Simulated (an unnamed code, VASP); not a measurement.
**ScTl2PtN3: VASP beside the unnamed code**

```xyz
7
Lattice="3.3003 0.0000 0.0000 -1.6502 2.8582 0.0000 0.0000 0.0000 11.8204" Properties=species:S:1:pos:R:3 pbc="T T T"
Sc    0.0000    0.0000    4.6386
Tl    0.0000    1.9054   10.0932
Tl    1.6502    0.9527    1.8451
Pt    0.0000    1.9054    7.0834
N     0.0000    1.9054    3.6145
N     1.6502    0.9527    6.0539
N     0.0000    0.0000    8.0427
```

Alike in both runs: functional PBE; k mesh 12 × 12 × 4; occupations gaussian, width 0.01 eV; no spin polarisation.

The unnamed code relaxed the structure, and its values are those at the end. VASP's run is a single point on that final structure, the one shown.

|  | VASP | unnamed code |
| --- | --- | --- |
| version | VASP 6.6.1 | unnamed code |
| potentials or method | VASP PAW PBE potentials, release 64 (Sc_sv, Tl_d, Pt, N) | scalar-relativistic, plane waves, PAW |
| plane-wave cutoff (eV) | 520 | 420 |
| valence electrons in the cell | 62 | 70 |

```tsv
	VASP	unnamed code	unnamed code less VASP
gap on the k mesh at the Fermi level (eV)	0.03	0.04	+0.002
least direct gap on the mesh (eV)	0.89	0.89	+0.003
pressure (GPa)	0.1	0.0	-0.14
rms of the force components (eV/Å)	0.017	0.002	-0.0145
```

VASP's potentials hold 62 valence electrons a cell and the unnamed code's 70, so a difference there can come from the potentials and not from the codes.

Spin-orbit coupling is off throughout.

Cost of the runs:

|  | VASP | unnamed code |
| --- | --- | --- |
| wall time | not given | 160 s |
| run on | 1 core | 1 thread |
| processor | Intel Xeon Platinum 8488C (Sapphire Rapids) | Intel Xeon 6975P-C (Granite Rapids) |
| launch command | `mpirun -np 1 vasp_std > vasp.out` | `dft run input.yaml --threads 1 --pin off --max-ram 2560MiB --backend cpu --events-out ev --progress --plain --runs-dir out` |

Each run was timed once on a host shared with other jobs, which can slow it. The unnamed code's time covers its whole relaxation, of 9 steps. The unnamed code was a development build. These times show the scale of the cost.
